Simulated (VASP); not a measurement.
Runs of VASP 6.6.1 on Zr4O. The structure is that of space group Pm-3m (No. 221), or close to it. The cells are those of the table. 

| task | cell | k mesh | gap on the mesh (eV) | pressure (GPa) | relaxed volume (Å³/atom) |
| --- | --- | --- | --- | --- | --- |
| relaxation of cell and atoms | relaxed from a = 4.153 Å, 5 atoms | 4 × 4 × 4 | none | 0.0 | 26.36 |
| relaxation of cell and atoms | relaxed from a = 5.119 Å, 5 atoms | 8 × 8 × 8 | none | 0.0 | (a) |
| single point | a = 5.106 Å, 5 atoms | 8 × 8 × 8 | none | 0.1 | - |
| single point | a = 5.119 Å, 5 atoms | 4 × 4 × 4 | none | 0.0 | - |

Alike in all rows: level PBE; potentials or basis VASP PAW PBE potentials, release 64 (Zr_sv, O); no spin polarisation; cutoff (eV) 600; smearing gaussian 0.1 eV.

Q: Fill in the values left out.

A: (a) 26.65.

Caveats: some runs use coarse meshes; the volume moved by over 15 % at a fixed basis, so the end points are rough (some runs).

A k mesh can miss the band edges, and the runs leave out spin-orbit coupling on Zr.

A gap of «none» marks levels without a gap at the run's occupations.

Wall time of the runs with 5 atoms in the input: PBE single point (2 runs), 84 s to 4.7 min each; PBE cell relaxation (2 runs), 4.4 to 11 min each. They ran on one MPI rank of Intel Xeon 6975P-C. Launch command: `mpirun -np 1 vasp_std > vasp.out`. The times give a sense of scale, and aren't a controlled comparison. The hosts were shared, so the times are rough.
